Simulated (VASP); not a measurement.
Here is a VASP 6.6.1 calculation.

The input INCAR:

```
SYSTEM = H4C
PREC = Accurate
ENCUT = 600
EDIFF = 1E-6
ISMEAR = 0
SIGMA = 0.1
LREAL = .False.
LASPH = .True.
NELM = 120
ALGO = Normal
ISIF = 2
LWAVE = .False.
LCHARG = .False.
GGA = PE
IVDW = 12
NBANDS = 12
GGA_COMPAT = .False.
```

The input KPOINTS:

```
Automatic mesh
0
Gamma
  14 14 14
  0 0 0
```

Contents of POSCAR:

```
H4C
1.0
    2.7458818195      0.0000000000      0.0000000000
    0.0000000000      2.7458818195      0.0000000000
    0.0000000000      0.0000000000      2.7458818195
H C
4 1
Direct
    0.0000000000      0.5000000000      0.5000000000
    0.5000000000      0.5000000000      0.0000000000
    0.5000000000      0.0000000000      0.5000000000
    0.0000000000      0.0000000000      0.0000000000
    0.5000000000      0.5000000000      0.5000000000
```

Potentials or basis: VASP PAW PBE potentials, release 64 (H, C).

Command:

```sh
$ cat potpaw_PBE.64/H/POTCAR potpaw_PBE.64/C/POTCAR > POTCAR
$ mpirun -np 1 vasp_std > vasp.out
```

Question: Estimate the pressure.

Answer: -0.1 GPa.

Question: Estimate the dispersion energy per atom.

Answer: -0.100 eV.

The PBE+D3(BJ) single point behind this (5 atoms in its input) needed 27 s of wall time on one MPI rank of Intel Xeon 8481C. The host was shared, so the time is rough.
